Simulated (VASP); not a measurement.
A run of VASP 6.6.1:

The input INCAR:

```
ALGO = Normal ; EDIFF = 1E-6
ENCUT = 500 ; GGA = PE
GGA_COMPAT = False ; ISIF = 2
ISMEAR = 0 ; LASPH = True
LCHARG = False ; LREAL = False
LWAVE = False ; NBANDS = 39
NELM = 120 ; PREC = Accurate
SIGMA = 0.1
```

File KPOINTS:

```
k-points
0
Gamma
  10 10 10
```

File POSCAR:

```
Ti4Mo
1.0
   -3.7067446954      3.7067446954      1.6291690458
    3.7067446954     -3.7067446954      1.6291690458
    3.7067446954      3.7067446954     -1.6291690458
Ti Mo
4 1
Direct
    0.2231329982      0.5904617162      0.8135947144
    0.5904617162      0.7768670018      0.3673287179
    0.4095382838      0.2231329982      0.6326712821
    0.7768670018      0.4095382838      0.1864052856
    0.0000000000      0.0000000000      0.0000000000
```

Potentials or basis: VASP PAW PBE potentials, release 64 (Ti_sv, Mo_sv).

Command:

```sh
$ cat potpaw_PBE.64/Ti_sv/POTCAR potpaw_PBE.64/Mo_sv/POTCAR > POTCAR
$ mpirun -np 1 vasp_std > vasp.out
```

Hardware: 1 thread of Oxide Virtual Turin-like Processor, on a shared host.

Question: Estimate the wall time of this run.

Answer: Wall time 15 min on 1 thread of Oxide Virtual Turin-like Processor (shared host), peak memory 0.48 GiB. Counts: scf iterations 16, k points 144.
